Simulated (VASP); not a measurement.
# MgS (Fm-3m) in VASP: single point with PBE0

Aim: the single point of MgS with PBE0.

Program: VASP 6.6.1. These are calculated values, not measurements. Logs are shortened: lines on timing, memory, paths and dates and some standing lists are left out, and cuts for length are marked.

## 1. The cell of the first run

It takes space group Fm-3m (No. 225, cubic). The conventional cell has a = 5.205 Å, b = 5.205 Å, c = 5.205 Å, α = 90.00°, β = 90.00°, γ = 90.00°. Within 3.4 Å of Mg (site symmetry m-3m) lie 6 S at 2.60 Å. S (site symmetry m-3m) has 6 Mg at 2.60 Å within 3.4 Å.

## 2. Single point, PBE0

Contents of POSCAR:

```
MgS
1.0
    0.0000000000      2.6024618700      2.6024618700
    2.6024618700      0.0000000000      2.6024618700
    2.6024618700      2.6024618700      0.0000000000
Mg S
1 1
Direct
    0.0000000000      0.0000000000      0.0000000000
    0.5000000000      0.5000000000      0.5000000000
```

Contents of INCAR.step1:

```
ALGO = Normal
EDIFF = 1E-5
ENCUT = 520
GGA = PE
ISIF = 2
ISMEAR = -1
LASPH = T
LCHARG = F
LREAL = F
LWAVE = T
NBANDS = 11
NELM = 80
PREC = Accurate
SIGMA = 0.02
```

Contents of INCAR.step2:

```
AEXX = 0.25
ALGO = Normal
EDIFF = 1E-6
ENCUT = 520
GGA = PE
ISIF = 2
ISMEAR = -1
ISTART = 1
LASPH = T
LCHARG = F
LHFCALC = T
LREAL = F
LWAVE = F
NBANDS = 11
NELM = 80
PREC = Accurate
PRECFOCK = Normal
SIGMA = 0.02
```

Contents of KPOINTS:

```
k-points
0
Gamma
  8 8 8
```

Potentials or basis: VASP PAW PBE potentials, release 64 (Mg, S).

Command:

```sh
$ cat potpaw_PBE.64/Mg/POTCAR potpaw_PBE.64/S/POTCAR > POTCAR
$ cp INCAR.step1 INCAR
$ mpirun -np 1 vasp_std > vasp.out
$ cp INCAR.step2 INCAR
$ mpirun -np 1 vasp_std > vasp.out
```

OUTCAR:

```text
AEXX = 0.25
   EDIFF = 1E-6
   ENCUT = 520
   GGA = PE
   ISIF = 2
   ISMEAR = -1
   ISTART = 1
   LASPH = T
   LHFCALC = T
   LREAL = F
   NELM = 80
   PREC = Accurate
   PRECFOCK = Normal

 ion  position               nearest neighbor table
   1  0.000  0.000  0.000-   2 2.60   2 2.60   2 2.60   2 2.60   2 2.60   2 2.60
   2  0.500  0.500  0.500-   1 2.60   1 2.60   1 2.60   1 2.60   1 2.60   1 2.60

  LATTYP: Found a face centered cubic cell.
 ALAT       =     5.2049237400

  Lattice vectors:

 A1 = (   0.0000000000,   2.6024618700,   2.6024618700)
 A2 = (   2.6024618700,   0.0000000000,   2.6024618700)
 A3 = (   2.6024618700,   2.6024618700,   0.0000000000)

Analysis of symmetry for initial positions (statically):
=====================================================================
 Subroutine PRICEL returns:
 Original cell was already a primitive cell.

 Routine SETGRP: Setting up the symmetry group for a
 face centered cubic supercell.

 Subroutine GETGRP returns: Found 48 space group operations
 (whereof 48 operations were pure point group operations)
 out of a pool of 48 trial point group operations.

The static configuration has the point symmetry O_h .

Analysis of symmetry for dynamics (positions and initial velocities):
=====================================================================
 Subroutine PRICEL returns:
 Original cell was already a primitive cell.

 Routine SETGRP: Setting up the symmetry group for a
 face centered cubic supercell.

 Subroutine GETGRP returns: Found 48 space group operations
 (whereof 48 operations were pure point group operations)
 out of a pool of 48 trial point group operations.

The dynamic configuration has the point symmetry O_h .

 Subroutine INISYM returns: Found 48 space group operations
 (whereof 48 operations are pure point group operations),
 and found     1 'primitive' translations

----------------------------------------------------------------------------------------

                                     Primitive cell

  volume of cell :      35.2519

  direct lattice vectors                    reciprocal lattice vectors
     0.000000000  2.602461870  2.602461870    -0.192125774  0.192125774  0.192125774
     2.602461870  0.000000000  2.602461870     0.192125774 -0.192125774  0.192125774
[... 93 lines left out ...]
   POTIM  = 0.5000    time-step for ionic-motion
   TEBEG  =    0.0;   TEEND  =   0.0 temperature during run
   PSTRESS=    0.0 pullay stress
   NELECT =       8.0000    total number of electrons
   NUPDOWN=      -1.0000    fix difference up-down
   EMIN   =  10.00;   EMAX   =-10.00  energy-range for DOS
   EFERMI =   0.00;   METHOD = LEGACY
   ISMEAR =    -1;   SIGMA  =   0.02  broadening in eV -4-tet -1-fermi 0-gaus
   EFERMI_NEDOS =   21; number of points for ismear=-14 and -15
   IALGO  =     38    algorithm
   IMIX   =      1    mixing-type and parameters
     AMIX     =   0.40;   BMIX     =  1.00
     AMIX_MAG =   1.60;   BMIX_MAG =  1.00
  volume/ion in A,a.u.               =      17.63       118.95
  Fermi-wavevector in a.u.,A,eV,Ry     =   0.998567  1.887018 13.566854  0.997136
  Thomas-Fermi vector in A             =   2.130799
   LORBIT       =      0    0 simple, 1 ext, 2 COOP (PROOUT), +10 PAW based schemes
   GGA     = PE    functional components
   LHFCALC =     T    Hartree Fock is set to
   PRECFOCK=normal    Normal, Fast or Accurate (Low or Medium for compatibility)
   ENCUT4O =  -1.0   cutoff for four orbital integrals eV
   NKREDX  =     1    reduce k-point grid by
   NKREDY  =     1    reduce k-point grid by
   NKREDZ  =     1    reduce k-point grid by
   AEXX    =    0.2500 exact exchange contribution
   HFSCREEN=    0.0000 screening length (either q_TF or 0.3 A-1)
   HFSCREENC=   0.0000 screening length for correlation (either q_TF or 0.3 A-1)
   ENCUTFOCK=  -1.0 apply spherical cutoff to Coloumb kernel
   IVDW    =     0    specifies the selected vdW correction
   LEPSILON=     F    determine dielectric tensor
   LRPA    =     F    only Hartree local field effects (RPA)
 non-spin polarized calculation
  energy-cutoff  :      520.00
  volume of cell :       35.25
 maximum number of plane-waves:       960
  NGX = 24; NGY = 24; NGZ = 24

 number of electron       8.0000000 magnetization

 Free energy of the ion-electron system (eV)
  ---------------------------------------------------
  ext. energy  EPLUGINS =         0.00000000
  ---------------------------------------------------
  free energy    TOTEN  =       -10.44687311 eV

  energy without entropy =      -10.44687311  energy(sigma->0) =      -10.44687311

 E-fermi :   3.1509     XC(G=0):  -7.6492

 val. band max:        2.6826023523   @ k =   0.0000   0.0000   0.0000
 cond. band min:       7.1593000485   @ k =   0.5000   0.5000   0.0000
 fundamental gap:      4.4766976961
 Fermi energy:         3.1508558512

 k-point     1 :       0.0000    0.0000    0.0000
  band No.  band energies     occupation
      1     -11.3351      2.00000
      2       2.6826      2.00000
      3       2.6826      2.00000
      4       2.6826      2.00000
      5       8.1718      0.00000
      6      12.5368      0.00000
      7      12.5368      0.00000
      8      12.5368      0.00000
      9      15.1412      0.00000
     10      15.1412      0.00000
     11      17.1414      0.00000
[... 309 lines left out ...]
 k-point    24 :      -0.3750    0.2500    0.1250
  band No.  band energies     occupation
      1      -9.6858      2.00000
      2      -2.0546      2.00000
      3       0.3401      2.00000
      4       1.4285      2.00000
      5      10.1044      0.00000
      6      10.6181      0.00000
      7      13.1155      0.00000
      8      14.1860      0.00000
      9      17.0927      0.00000
     10      18.2429      0.00000
     11      20.4455      0.00000

 [... further k-points ...]
[... 5 lines left out ...]
  --------------------------------------------------------------------------------------
  -------------------------------------------------------------------------------------
  Total       -0.1824928     -0.1824928     -0.1824928      0.0000000     -0.0000000      0.0000000
  in kB       -8.2941745     -8.2941745     -8.2941745      0.0000000     -0.0000000      0.0000000
  external PRESSURE =      -8.2941745 kB  Pullay stress =       0.0000000 kB

 VOLUME and BASIS-vectors are now :
 -----------------------------------------------------------------------------
  energy-cutoff  :      520.00
  volume of cell :       35.25
      direct lattice vectors                 reciprocal lattice vectors
     0.000000000  2.602461870  2.602461870    -0.192125774  0.192125774  0.192125774
     2.602461870  0.000000000  2.602461870     0.192125774 -0.192125774  0.192125774
     2.602461870  2.602461870  0.000000000     0.192125774  0.192125774 -0.192125774

 POSITION                                       TOTAL-FORCE (eV/Angst)
 -----------------------------------------------------------------------------------
      0.00000      0.00000      0.00000         0.000000      0.000000      0.000000
      2.60246      2.60246      2.60246        -0.000000     -0.000000     -0.000000
 -----------------------------------------------------------------------------------
    total drift:                                0.000000      0.000000      0.000000

  FREE ENERGIE OF THE ION-ELECTRON SYSTEM (eV)
  ---------------------------------------------------
  free  energy   TOTEN  =       -10.4468731092 eV

  energy  without entropy=      -10.4468731092  energy(sigma->0) =      -10.44687311
```

OUTCAR.step1:

```text
EDIFF = 1E-5
   ENCUT = 520
   GGA = PE
   ISIF = 2
   ISMEAR = -1
[... 556 lines left out ...]
 -----------------------------------------------------------------------------------
      0.00000      0.00000      0.00000        -0.000000     -0.000000     -0.000000
      2.60246      2.60246      2.60246         0.000000      0.000000      0.000000
 -----------------------------------------------------------------------------------
    total drift:                                0.000000      0.000000      0.000000

  FREE ENERGIE OF THE ION-ELECTRON SYSTEM (eV)
  ---------------------------------------------------
  free  energy   TOTEN  =        -8.5020523210 eV

  energy  without entropy=       -8.5020523210  energy(sigma->0) =       -8.50205232
```

It took 1.7 h on 1 thread of Intel Xeon 8259CL, shared host; peak memory 0.21 GiB.

What came out:

```
Free energy            : -10.4469 eV
Pressure               : -0.8 GPa
Band gap on the k mesh : 4.48 eV (least direct gap 5.49 eV)
```

Levels at points of the mesh, in eV from the valence-band top:
```csv
k point,band 2,band 3,band 4,band 5,band 6,band 7
"(0.00, 0.00, 0.00)",0.00,0.00,0.00,5.49,9.85,9.85
"(0.50, 0.00, 0.00)",-5.32,-0.65,-0.65,6.27,8.80,8.80
"(0.50, 0.50, 0.00)",-4.64,-1.86,-1.86,4.48,6.06,14.27
```

Caveat: the PAW data sets were made with another functional, which shifts forces and pressure a little. A k mesh can miss the band edges.
